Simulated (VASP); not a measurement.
A run of VASP 6.6.1 is set up as follows.

The input INCAR:

```
ALGO     = Normal         # electronic algorithm
EDIFF    = 1E-6           # SCF threshold, eV
ENCUT    = 400            # plane-wave cutoff, eV
GGA      = PS             # functional
GGA_COMPAT= F            
ISIF     = 2              # what is computed and relaxed
ISMEAR   = -1             # smearing method
LASPH    = T              # aspherical terms in the spheres
LCHARG   = F              # write CHGCAR
LREAL    = F              # projectors in reciprocal space
LWAVE    = F              # write WAVECAR
NBANDS   = 120            # bands
NELECT   = 204.0        
NELM     = 120            # most SCF steps
PREC     = Accurate       # precision mode
SIGMA    = 0.05           # smearing width, eV
```

Contents of KPOINTS:

```
k-points
0
Gamma
  1 1 1
```

File POSCAR:

```
K5Sn2Ir2Cl16
1.0
    9.6859210000      0.0000000000      0.0000000000
    0.0000000000      9.7349200000      0.0000000000
    0.0000000000      0.0000000000      8.0487330000
K Sn Ir Cl
5 2 2 16
Direct
    0.2710428879      0.3779486632      0.9514292498
    0.4710032221      0.4676360977      0.3984726540
    0.8313406645      0.4073274357      0.9784894095
    0.3338763552     -0.0495741105      0.5066760197
    0.8100623575      0.7312438109      0.3920741314
   -0.0677271681      0.1314032370      0.5560502504
    0.4928700121      0.9502389337     -0.0674143371
    0.5325668050      0.6869188447      0.8563956588
    0.0366408109      0.3324731996      0.4261913024
    0.5379044491      0.7411771232      0.5654554574
    0.4727273741      1.0714212341      0.1848241208
   -0.0344727156      0.1168679352      0.8413746611
    0.1557311896      0.5048218167      0.2501138999
    0.6172567379      0.4722278149      0.7299782463
    0.7460828970      0.7665394271      0.9630459850
    0.1376637286      0.2021896431      0.2184567434
    0.5139831308      0.5885924075      0.1166270517
    0.7070055599      0.0306525375      0.5439489669
    0.0356083846      0.8925702522      0.5344319410
    0.2426408392      0.9467874415     -0.0415344875
   -0.0033450614      0.5017195827      0.6297388670
    0.5281376959      0.1833913376      0.7986722879
    0.3010348732      0.6307396466      0.7922737653
    0.8137377953      0.3248408821      0.3055511967
    0.2600062503      0.2638850653      0.6081081333
```

Potentials or basis: VASP PAW PBE potentials, release 64 (K_sv, Sn_d, Ir, Cl).

Launch:

```sh
$ cat potpaw_PBE.64/K_sv/POTCAR potpaw_PBE.64/Sn_d/POTCAR potpaw_PBE.64/Ir/POTCAR potpaw_PBE.64/Cl/POTCAR > POTCAR
$ mpirun -np 1 vasp_gam > vasp.out
```

(1) What does it give for the largest force?

Results:

(1) 1.969 eV/Å.

Caveat: the k points lie up to 0.78 Å⁻¹ apart; the cell carries a net charge on a neutralising background, which shifts energy and pressure; the atoms stand as in a frame of molecular dynamics; the PAW data sets were made with another functional, which shifts forces and pressure a little.

Time and hardware: the PBEsol single point behind this (25 atoms in its input) took 2.6 min of wall time on one MPI rank of Intel Xeon (Emerald Rapids). The host was shared with other jobs.
